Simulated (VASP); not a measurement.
Crystal: La2In8Rh.

```
La In Rh
1.0
     4.69800    0.00000    0.00000
     0.00000    4.69800    0.00000
     0.00000    0.00000   12.34400
La In Rh
2 8 1
Cartesian
  0.0000 0.0000 3.7806
  0.0000 0.0000 8.5634
  2.3490 0.0000 6.1720
  0.0000 2.3490 6.1720
  2.3490 0.0000 1.4551
  0.0000 2.3490 1.4551
  2.3490 0.0000 10.8889
  0.0000 2.3490 10.8889
  2.3490 2.3490 3.7486
  2.3490 2.3490 8.5954
  0.0000 0.0000 0.0000
```

- Program: VASP 6.6.1
- Task: relaxation of cell and atoms
- Functional: PBE
- Potentials or basis: VASP PAW PBE potentials, release 64 (La, In_d, Rh_pv)
- Cutoff: 500 eV
- k mesh: 7 × 7 × 3
- Occupations: fermi-dirac, width 0.1 eV
- Spin: no spin polarisation

At the start: pressure 2.8 GPa; volume 24.77 Å³/atom.

Q: Where does the relaxation end?

A: Over 13 steps the energy falls by 9.1 meV/atom and the volume is 25.79 Å³/atom (+4.1 %); space group P4/mmm (No. 123, to 0.1 Å) before and after.

Step by step:
```
step  energy change (eV)  largest force (eV/Å)  pressure (GPa)  volume (Å³)
   1              0.0000                0.1987            2.75       272.45
   2             -0.0739                0.0838           -1.17       289.58
   3             -0.0961                0.0864           -0.07       283.77
   4             -0.0960                0.0867            0.05       283.54
   5             -0.0970                0.0791            0.04       283.53
   6             -0.0987                0.0562            0.05       283.51
   7             -0.0975                0.1141            0.07       283.47
   8             -0.0990                0.0420            0.06       283.50
   9             -0.0997                0.0262           -0.09       284.16
  10             -0.0997                0.0230           -0.11       284.27
  11             -0.1001                0.0107           -0.03       283.90
  12             -0.1001                0.0116            0.00       283.78
  13             -0.1002                0.0077            0.00       283.74
```

Final structure:
```cif
data_structure
_symmetry_space_group_name_H-M 'P 1'
_symmetry_Int_Tables_number 1
_cell_length_a 4.7621
_cell_length_b 4.7621
_cell_length_c 12.5117
_cell_angle_alpha 90.000
_cell_angle_beta 90.000
_cell_angle_gamma 90.000
_cell_volume 283.74
loop_
_atom_site_label
_atom_site_type_symbol
_atom_site_fract_x
_atom_site_fract_y
_atom_site_fract_z
_atom_site_occupancy
La1 La 0.00000 0.00000 0.30535 1
La2 La 0.00000 0.00000 0.69465 1
In1 In 0.50000 0.00000 0.50000 1
In2 In 0.00000 0.50000 0.50000 1
In3 In 0.50000 0.00000 0.11852 1
In4 In 0.00000 0.50000 0.11852 1
In5 In 0.50000 0.00000 0.88148 1
In6 In 0.00000 0.50000 0.88148 1
In7 In 0.50000 0.50000 0.30695 1
In8 In 0.50000 0.50000 0.69305 1
Rh1 Rh 0.00000 0.00000 0.00000 1
```

Cost: the PBE cell relaxation behind this (11 atoms in its input) took 21 min (wall time) on 4 MPI ranks of Intel Xeon Platinum 8488C (Sapphire Rapids). Command: `mpirun -np 4 vasp_std > vasp.out`. The host was shared, so the time is rough.
